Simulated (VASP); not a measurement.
# NiC (P1) in VASP: single point with PBE

Aim: the single point of NiC with PBE.

All numbers are computed with VASP 6.6.1; they aren't measurements. Logs are shortened: lines on timing, memory, paths and dates and some standing lists are left out, and cuts for length are marked.

## Step 1: The cell of the first run

The typed cell holds 8 atoms: a = 4.711 Å, b = 4.711 Å, c = 2.356 Å, α = 90.00°, β = 90.00°, γ = 90.00°.

## Step 2: Single point, PBE, collinear spin, ferrimagnetic start

INCAR

```
SYSTEM = NiC
PREC     = Accurate       ! precision mode
ENCUT    = 600            ! plane-wave cutoff, eV
EDIFF    = 1E-6           ! SCF threshold, eV
ISMEAR   = -1             ! smearing method
SIGMA    = 0.1            ! smearing width, eV
LREAL    = .False.        ! projectors in reciprocal space
LASPH    = .True.         ! aspherical terms in the spheres
NELM     = 200            ! most SCF steps
ALGO     = Normal         ! electronic algorithm
ISIF     = 2              ! what is computed and relaxed
LWAVE    = .False.        ! write WAVECAR
LCHARG   = .False.        ! write CHGCAR
ISPIN    = 2              ! spin polarisation
MAGMOM   = -1 1 1 1 0 0 0 0 ! initial moments
LORBIT   = 11             ! projections on sites
LMAXMIX  = 4              ! l up to which the mixer works
GGA      = PE             ! functional
NBANDS   = 42             ! bands
GGA_COMPAT= .False.
```

KPOINTS

```
Automatic mesh
0
Gamma
  1 1 1
  0 0 0
```

POSCAR

```
NiC
1.0
    4.7111781970      0.0000000000      0.0000000000
    0.0000000000      4.7111781970      0.0000000000
    0.0000000000      0.0000000000      2.3555890980
Ni C
4 4
Direct
    0.0015140300     -0.0081623100      0.0289230300
   -0.0023932000      0.4992854900      0.0155210300
    0.4948464400      0.0148532600      0.0280970100
    0.4947633300      0.4933365600      0.0152269900
    0.2542846800      0.2502906100      0.5291172700
    0.2587218900      0.7494986800      0.5083949800
    0.7537269300      0.2513367000      0.5227573000
    0.7497908000      0.7491688500      0.5121976800
```

Potentials or basis: VASP PAW PBE potentials, release 64 (Ni, C).

On the command line:

```sh
cat potpaw_PBE.64/Ni/POTCAR potpaw_PBE.64/C/POTCAR > POTCAR
mpirun -np 1 vasp_gam > vasp.out
```

OUTCAR:

```text
SYSTEM = NiC
   PREC = Accurate
   ENCUT = 600
   EDIFF = 1E-6
   ISMEAR = -1
   LREAL = .False.
   LASPH = .True.
   NELM = 200
   ISIF = 2
   ISPIN = 2
   LORBIT = 11
   GGA = PE

 ion  position               nearest neighbor table
   1  0.002  0.992  0.029-   8 2.00   6 2.01   8 2.05   7 2.05   6 2.07   7 2.07   5 2.07   5 2.07
                             2 2.32   3 2.33   3 2.39   2 2.39
   2  0.998  0.499  0.016-   7 2.01   7 2.03   8 2.03   5 2.04   8 2.04   6 2.06   5 2.07   6 2.08
                             1 2.32   4 2.34   4 2.37   1 2.39
   3  0.495  0.015  0.028-   5 1.97   5 1.98   6 2.02   7 2.02   7 2.04   6 2.07   8 2.08   8 2.12
                             4 2.25   1 2.33   1 2.39   4 2.46
   4  0.495  0.493  0.015-   5 1.98   6 2.01   5 2.01   6 2.03   7 2.03   7 2.05   8 2.07   8 2.07
                             3 2.25   2 2.34   2 2.37   3 2.46
   5  0.254  0.250  0.529-   3 1.97   4 1.98   3 1.98   4 2.01   2 2.04   1 2.07   1 2.07   2 2.07

   6  0.259  0.749  0.508-   4 2.01   1 2.01   3 2.02   4 2.03   2 2.06   1 2.07   3 2.07   2 2.08

   7  0.754  0.251  0.523-   2 2.01   3 2.02   2 2.03   4 2.03   3 2.04   1 2.05   4 2.05   1 2.07

   8  0.750  0.749  0.512-   1 2.00   2 2.03   2 2.04   1 2.05   4 2.07   4 2.07   3 2.08   3 2.12

  LATTYP: Found a simple tetragonal cell.
 ALAT       =     4.7111781970
 C/A-ratio  =     0.4999999999

  Lattice vectors:

 A1 = (   4.7111781970,   0.0000000000,   0.0000000000)
 A2 = (   0.0000000000,   4.7111781970,   0.0000000000)
 A3 = (   0.0000000000,   0.0000000000,   2.3555890980)

Analysis of symmetry for initial positions (statically):
=====================================================================
 Subroutine PRICEL returns:
 Original cell was already a primitive cell.

 Routine SETGRP: Setting up the symmetry group for a
 simple tetragonal supercell.

 Subroutine GETGRP returns: Found  1 space group operations
 (whereof  1 operations were pure point group operations)
 out of a pool of 16 trial point group operations.

The static configuration has the point symmetry C_1 .

Analysis of symmetry for dynamics (positions and initial velocities):
=====================================================================
 Subroutine PRICEL returns:
 Original cell was already a primitive cell.

 Routine SETGRP: Setting up the symmetry group for a
 simple tetragonal supercell.

 Subroutine GETGRP returns: Found  1 space group operations
 (whereof  1 operations were pure point group operations)
 out of a pool of 16 trial point group operations.

The dynamic configuration has the point symmetry C_1 .

Analysis of structural, dynamic, and magnetic symmetry:
=====================================================================
 Subroutine PRICEL returns:
 Original cell was already a primitive cell.

 Routine SETGRP: Setting up the symmetry group for a
 simple tetragonal supercell.

 Subroutine GETGRP returns: Found  1 space group operations
 (whereof  1 operations were pure point group operations)
 out of a pool of 16 trial point group operations.

The overall configuration has the point symmetry C_1 .

 Subroutine INISYM returns: Found  1 space group operations
 (whereof  1 operations are pure point group operations),
 and found     1 'primitive' translations

----------------------------------------------------------------------------------------

                                     Primitive cell

  volume of cell :      52.2828

  direct lattice vectors                    reciprocal lattice vectors
     4.711178197  0.000000000  0.000000000     0.212261128  0.000000000  0.000000000
     0.000000000  4.711178197  0.000000000     0.000000000  0.212261128  0.000000000
     0.000000000  0.000000000  2.355589098     0.000000000  0.000000000  0.424522257

  length of vectors
     4.711178197  4.711178197  2.355589098     0.212261128  0.212261128  0.424522257

  position of ions in fractional coordinates (direct lattice)
     0.001514030  0.991837690  0.028923030
     0.997606800  0.499285490  0.015521030
     0.494846440  0.014853260  0.028097010
     0.494763330  0.493336560  0.015226990
     0.254284680  0.250290610  0.529117270
     0.258721890  0.749498680  0.508394980
     0.753726930  0.251336700  0.522757300
     0.749790800  0.749168850  0.512197680

  ion indices of the primitive-cell ions
   primitive index   ion index
                 1           1
                 2           2
                 3           3
                 4           4
                 5           5
                 6           6
                 7           7
                 8           8

----------------------------------------------------------------------------------------

 KPOINTS: Automatic mesh

Automatic generation of k-mesh.
 Grid dimensions read from file:
 generate k-points for:    1    1    1

 Generating k-lattice:

  Cartesian coordinates                     Fractional coordinates (reciprocal lattice)
     0.212261128  0.000000000  0.000000000     1.000000000  0.000000000  0.000000000
     0.000000000  0.212261128  0.000000000     0.000000000  1.000000000  0.000000000
     0.000000000  0.000000000  0.424522257     0.000000000  0.000000000  1.000000000

  Length of vectors
     0.212261128  0.212261128  0.424522257

  Shift w.r.t. Gamma in fractional coordinates (k-lattice)
     0.000000000  0.000000000  0.000000000

 Subroutine IBZKPT returns following result:
 ===========================================

 Found      1 irreducible k-points:

 Following reciprocal coordinates:
            Coordinates               Weight
  0.000000  0.000000  0.000000      1.000000
   k-points           NKPTS =      1   k-points in BZ     NKDIM =      1   number of bands    NBANDS=     42
   number of dos      NEDOS =    301   number of ions     NIONS =      8
   total plane-waves  NPLWV =  32000
   dimension x,y,z NGX =    40 NGY =   40 NGZ =   20
   dimension x,y,z NGXF=    80 NGYF=   80 NGZF=   40
   ions per type =               4   4
   NGX,Y,Z   is equivalent  to a cutoff of  14.12, 14.12, 14.12 a.u.
   NGXF,Y,Z  is equivalent  to a cutoff of  28.23, 28.23, 28.23 a.u.
 SYSTEM =  NiC
   PREC   = accura    normal or accurate (medium, high low for compatibility)
   ISTART =      0    job   : 0-new  1-cont  2-samecut
   ICHARG =      2    charge: 1-file 2-atom 10-const
   ISPIN  =      2    spin polarized calculation?
   LNONCOLLINEAR =      F non collinear calculations
   LSORBIT =      F    spin-orbit coupling
   LASPH  =      T    aspherical Exc in radial PAW
   ENCUT  =  600.0 eV  44.10 Ry    6.64 a.u.   9.41  9.41  4.70*2*pi/ulx,y,z
   NELM   =    200;   NELMIN=  2; NELMDL= -5     # of ELM steps
   EDIFF  = 0.1E-05   stopping-criterion for ELM
   LREAL  =      F    real-space projection
   EDIFFG = 0.1E-04   stopping-criterion for IOM
   NSW    =      0    number of steps for IOM
   IBRION =     -1    ionic relax: 0-MD 1-quasi-New 2-CG
   NFREE  =      0    steps in history (QN), initial steepest desc. (CG)
   ISIF   =      2    stress and relaxation
   ISYM   =      2    0-nonsym 1-usesym 2-fastsym
   POTIM  = 0.5000    time-step for ionic-motion
   TEBEG  =    0.0;   TEEND  =   0.0 temperature during run
   PSTRESS=    0.0 pullay stress
   NELECT =      56.0000    total number of electrons
   NUPDOWN=      -1.0000    fix difference up-down
   EMIN   =  10.00;   EMAX   =-10.00  energy-range for DOS
   EFERMI =   0.00;   METHOD = LEGACY
   ISMEAR =    -1;   SIGMA  =   0.10  broadening in eV -4-tet -1-fermi 0-gaus
   EFERMI_NEDOS =   21; number of points for ismear=-14 and -15
   IALGO  =     38    algorithm
   IMIX   =      4    mixing-type and parameters
     AMIX     =   0.40;   BMIX     =  1.00
     AMIX_MAG =   1.60;   BMIX_MAG =  1.00
  volume/ion in A,a.u.               =       6.54        44.10
  Fermi-wavevector in a.u.,A,eV,Ry     =   1.675012  3.165314 38.173401  2.805666
  Thomas-Fermi vector in A             =   2.759706
   LORBIT       =     11    0 simple, 1 ext, 2 COOP (PROOUT), +10 PAW based schemes
   GGA     = PE    functional components
   LHFCALC =     F    Hartree Fock is set to
   AEXX    =    0.0000 exact exchange contribution
   IVDW    =     0    specifies the selected vdW correction
   LEPSILON=     F    determine dielectric tensor
   LRPA    =     F    only Hartree local field effects (RPA)
 spin polarized calculation
  energy-cutoff  :      600.00
  volume of cell :       52.28
 maximum number of plane-waves:       863
 NGX is ok and might be reduce to    40
   NGX = 19   NGY = 19   NGZ =  9

 number of electron      56.0000005 magnetization       0.0078956

 number of electron      56.0000005 magnetization      -0.0070797

 Free energy of the ion-electron system (eV)
  ---------------------------------------------------
  ext. energy  EPLUGINS =         0.00000000
  ---------------------------------------------------
  free energy    TOTEN  =       -46.09635169 eV

  energy without entropy =      -45.65801815  energy(sigma->0) =      -45.87718492

 E-fermi :  14.5936     XC(G=0): -14.8494

 val. band max:       14.4978041478   @ k =   0.0000   0.0000   0.0000
 cond. band min:      14.6566461425   @ k =   0.0000   0.0000   0.0000
 fundamental gap:      0.1588419946
 Fermi energy:        14.5935731834

 spin component 1

 k-point     1 :       0.0000    0.0000    0.0000
  band No.  band energies     occupation
      1      -4.2185      1.00000
      2       0.1055      1.00000
      3       0.1308      1.00000
      4       1.6600      1.00000
      5       3.1863      1.00000
      6       3.2042      1.00000
[... 32 lines left out ...]
     39      28.9921      0.00000
     40      29.0208      0.00000
 Fermi energy:        14.5935731834

 spin component 2

 k-point     1 :       0.0000    0.0000    0.0000
  band No.  band energies     occupation
      1      -4.2241      1.00000
      2       0.0980      1.00000
      3       0.1224      1.00000
      4       1.6512      1.00000
      5       3.1810      1.00000
      6       3.2093      1.00000
[... 32 lines left out ...]
     39      28.9958      0.00000
     40      29.0195      0.00000
 [bands above 40 left out]

------------------------ aborting loop because EDIFF is reached ----------------------------------------

  FORCE on cell =-STRESS in cart. coord.  units (eV):
  Direction    XX          YY          ZZ          XY          YZ          ZX
  --------------------------------------------------------------------------------------
  -------------------------------------------------------------------------------------
  Total       39.6731805     35.5945436      6.6588374      0.2923692     -0.2703476      0.0380567
  in kB     1215.7632239   1090.7755941    204.0564827      8.9594962     -8.2846568      1.1662282
  external PRESSURE =     836.8651002 kB  Pullay stress =       0.0000000 kB

 VOLUME and BASIS-vectors are now :
 -----------------------------------------------------------------------------
  energy-cutoff  :      600.00
  volume of cell :       52.28
      direct lattice vectors                 reciprocal lattice vectors
     4.711178197  0.000000000  0.000000000     0.212261128  0.000000000  0.000000000
     0.000000000  4.711178197  0.000000000     0.000000000  0.212261128  0.000000000
     0.000000000  0.000000000  2.355589098     0.000000000  0.000000000  0.424522257

 POSITION                                       TOTAL-FORCE (eV/Angst)
 -----------------------------------------------------------------------------------
      0.00713      4.67272      0.06813         1.891651     -1.396493      0.582008
      4.69990      2.35222      0.03656         0.613058     -0.228833     -0.666062
      2.33131      0.06998      0.06619        -1.212298      3.881979      0.502677
      2.33092      2.32420      0.03587        -1.617599     -2.498749     -0.791910
      1.19798      1.17916      1.24638         0.151164      0.095690     -0.113794
      1.21888      3.53102      1.19757        -0.157743     -0.005481      0.273167
      3.55094      1.18409      1.23140         0.082417      0.093180     -0.230077
      3.53240      3.52947      1.20653         0.249348      0.058707      0.443991
 -----------------------------------------------------------------------------------
    total drift:                               -0.001047     -0.000238      0.000195

  FREE ENERGIE OF THE ION-ELECTRON SYSTEM (eV)
  ---------------------------------------------------
  free  energy   TOTEN  =       -46.0963516885 eV

  energy  without entropy=      -45.6580181532  energy(sigma->0) =      -45.87718492

 total charge

# of ion       s       p       d       tot
------------------------------------------
    1        0.689   0.759   8.795  10.243
    2        0.691   0.765   8.808  10.264
    3        0.704   0.793   8.792  10.288
    4        0.703   0.797   8.810  10.310
    5        0.830   1.478   0.000   2.308
    6        0.825   1.473   0.000   2.298
    7        0.825   1.478   0.000   2.303
    8        0.822   1.474   0.000   2.295
--------------------------------------------------
tot          6.088   9.017  35.204  50.309

 magnetization (x)

# of ion       s       p       d       tot
------------------------------------------
    1        0.000  -0.001   0.005   0.004
    2        0.000  -0.000  -0.001  -0.001
    3        0.000  -0.001   0.006   0.006
    4        0.000  -0.001   0.007   0.006
    5       -0.000  -0.001   0.000  -0.001
    6       -0.000  -0.003   0.000  -0.003
    7       -0.000  -0.004   0.000  -0.004
    8       -0.000  -0.004   0.000  -0.004
--------------------------------------------------
tot         -0.000  -0.015   0.017   0.002
```

It took 51 s on 1 thread of Intel Xeon 8481C, shared host; peak memory 0.19 GiB.

Results:

```
Free energy                                           : -46.0964 eV
Pressure                                              : 83.7 GPa
Largest force                                         : 4.098 eV/Å
Net moment                                            : -0.01 μB per cell
Valence electrons inside the program's atomic spheres : Ni 10.24, 10.26, 10.29, 10.31; C 2.31, 2.30, 2.29 (each value once)
```

Forces on the atoms (eV/Å):
```
Ni   1.892 -1.396  0.582
Ni   0.613 -0.229 -0.666
Ni  -1.212  3.882  0.503
Ni  -1.618 -2.499 -0.792
C    0.151  0.096 -0.114
C   -0.158 -0.005  0.273
C    0.082  0.093 -0.230
C    0.249  0.059  0.444
```

Stress tensor (GPa, compression positive):
```
121.58   0.90   0.12
  0.90 109.08  -0.83
  0.12  -0.83  20.41
```

Caveat: the k points lie up to 2.67 Å⁻¹ apart, too coarse for converged energies, forces and pressures; the moments typed at the start vanished in this run; forces of over 1 eV/Å act on the atoms, so gaps and moduli don't describe the material at rest.
